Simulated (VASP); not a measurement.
NbB5:

```xyz
6
Lattice="4.2935 0.0000 0.0000 -2.1468 3.7183 0.0000 0.0000 0.0000 3.5753" Properties=species:S:1:pos:R:3 pbc="T T T"
Nb    0.0000    0.0000    0.0000
B     1.8705    0.0000    1.7877
B     2.1468    1.2394    0.0000
B     0.0000    2.4789    0.0000
B     1.2115    2.0984    1.7877
B    -0.9353    1.6199    1.7877
```

- Program: VASP 6.6.1
- Task: relaxation of cell and atoms
- Functional: PBE
- Potentials or basis: VASP PAW PBE potentials, release 64 (Nb_sv, B)
- Cutoff: 500 eV
- k mesh: 6 × 6 × 6
- Occupations: gaussian, width 0.1 eV
- Spin: no spin polarisation

At the start: pressure -34.6 GPa; volume 9.51 Å³/atom.

Q: How do energy, volume and symmetry change on relaxing?

A: Over 14 steps the energy falls by 479.9 meV/atom and the volume is 7.56 Å³/atom (-20.5 %); space group P-62m (No. 189, to 0.1 Å) before, P6/mmm (No. 191, to 0.1 Å).

The path:
| step | energy change (eV) | largest force (eV/Å) | pressure (GPa) | volume (Å³) |
| --- | --- | --- | --- | --- |
| 1 | 0.0000 | 0.4969 | -34.59 | 57.08 |
| 2 | -2.0040 | 1.0749 | 31.70 | 41.59 |
| 3 | -2.1526 | 0.9293 | 10.96 | 44.18 |
| 4 | -2.5198 | 0.5133 | 20.12 | 43.12 |
| 5 | -2.6433 | 0.6071 | 15.96 | 43.50 |
| 6 | -2.7337 | 0.2350 | -9.84 | 47.68 |
| 7 | -2.7814 | 0.3552 | -1.23 | 46.06 |
| 8 | -2.7984 | 0.3137 | -1.03 | 45.95 |
| 9 | -2.8363 | 0.2174 | -0.19 | 45.60 |
| 10 | -2.8644 | 0.0634 | 2.73 | 44.91 |
| 11 | -2.8758 | 0.0281 | 1.00 | 45.19 |
| 12 | -2.8790 | 0.0013 | -0.49 | 45.46 |
| 13 | -2.8790 | 0.0024 | -0.43 | 45.45 |
| 14 | -2.8792 | 0.0017 | 0.03 | 45.38 |

Final structure:
```
Nb B
1.0
     4.22058    0.00000    0.00000
    -2.11029    3.65513    0.00000
     0.00000    0.00000    2.94154
Nb B
1 5
Direct
  0.00000 0.00000 0.00000
  0.49971 0.00000 0.50000
  0.66667 0.33333 0.00000
  0.33333 0.66667 0.00000
  0.50029 0.50029 0.50000
  0.00000 0.49971 0.50000
```

Caveat: the volume moved by over 15 % at a fixed basis, so the end points are rough.

The PBE cell relaxation behind this (6 atoms in its input) took 9.3 min (wall time) on one MPI rank of Intel Xeon (Emerald Rapids). Launch command: `mpirun -np 1 vasp_std > vasp.out`. The host was shared with other jobs, which can slow a run.
